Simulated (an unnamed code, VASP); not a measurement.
## One calculation of CaBPd3, two programs

INCAR

```
SYSTEM = CaBPd3
PREC     = Accurate       ! precision mode
ENCUT    = 500            ! plane-wave cutoff, eV
EDIFF    = 1E-6           ! SCF threshold, eV
ISMEAR   = 0              ! smearing method
SIGMA    = 0.0518         ! smearing width, eV
LREAL    = .FALSE.        ! projectors in reciprocal space
LASPH    = .TRUE.         ! aspherical terms in the spheres
NELM     = 120            ! most SCF steps
ALGO     = Normal         ! electronic algorithm
ISIF     = 2              ! what is computed and relaxed
LWAVE    = .FALSE.        ! write WAVECAR
LCHARG   = .FALSE.        ! write CHGCAR
NBANDS   = 30             ! bands
GGA_COMPAT= .FALSE.
```

Contents of KPOINTS:

```
Automatic mesh
0
G
  8 8 8
  0 0 0
```

POSCAR

```
CaBPd3
1.0
    4.2005640000      0.0000000000      0.0000000000
    0.0000000000      4.2005640000      0.0000000000
    0.0000000000      0.0000000000      4.2005640000
Ca Pd B
1 3 1
Direct
    0.0000000000      0.0000000000      0.0000000000
    0.0000000000      0.5000000000      0.5000000000
    0.5000000000      0.0000000000      0.5000000000
    0.5000000000      0.5000000000      0.0000000000
    0.5000000000      0.5000000000      0.5000000000
```

Input for the unnamed code:

```yaml
crystal:
  lattice:
    - [4.200564, 0.0, 0.0]
    - [0.0, 4.200564, 0.0]
    - [0.0, 0.0, 4.200564]
  atoms:
    - { symbol: Ca, position: [0.0, 0.0, 0.0] }
    - { symbol: Pd, position: [0.0, 0.5, 0.5] }
    - { symbol: Pd, position: [0.5, 0.0, 0.5] }
    - { symbol: Pd, position: [0.5, 0.5, 0.0] }
    - { symbol: B, position: [0.5, 0.5, 0.5] }
  symmetry: { tolerance: 0.0003 }
kpoints:
  mp_grid: { grid: [8, 8, 8], shift: [0, 0, 0] }
  band_path:
    path:
      - [0.0, 0.0, 0.0]
      - [0.0, 0.5, 0.0]
      - [0.5, 0.5, 0.0]
      - [0.0, 0.0, 0.0]
      - [0.5, 0.5, 0.5]
      - [0.0, 0.5, 0.0]
      - [0.5, 0.5, 0.5]
      - [0.5, 0.5, 0.0]
    npoints: 8
magnetization:
  spin_polarized: false
scf:
  occupations: { method: gaussian, width: 0.0518 }
  lower_state_search: "off"
  max_iter: 200
hamiltonian:
  pseudopotentials: { kind: paw }
  xc: lda
basis:
  ecutwfc: 420
  fft_grid_basis: typed
output:
  forces: true
  stress: true
  eigenvalues: true
  bader: true
  populations: true
  elf: true
  write_potential: true
  volumetric_format: npy
  dos:
    e_range: [-12, 8]
    de: 0.05
    projected: { site_lists: { B: [B], Ca: [Ca], Pd: [Pd] } }
checkpoint:
  read: saved_state
```

Alike in both runs: task single point; functional LDA; k mesh 8 × 8 × 8; occupations gaussian, width 0.0518 eV; no spin polarisation.

|  | VASP | unnamed code |
| --- | --- | --- |
| version | VASP 6.6.1 | unnamed code |
| potentials or method | VASP PAW LDA potentials, release 64 (Ca_sv, Pd, B), cutoff 500 eV | PAW plane waves |
| valence electrons in the cell | 43 | 67 |

VASP gave:

```
pressure (GPa) : 0.2
```

What did the unnamed code give for the same quantities?

Pressure (GPa): -0.4.

LDA's correlation is that of Perdew and Zunger in VASP and of Perdew and Wang (1992) in the unnamed code. VASP's potentials hold 43 valence electrons a cell and the unnamed code's 67, so a difference there can come from the potentials and not from the codes.
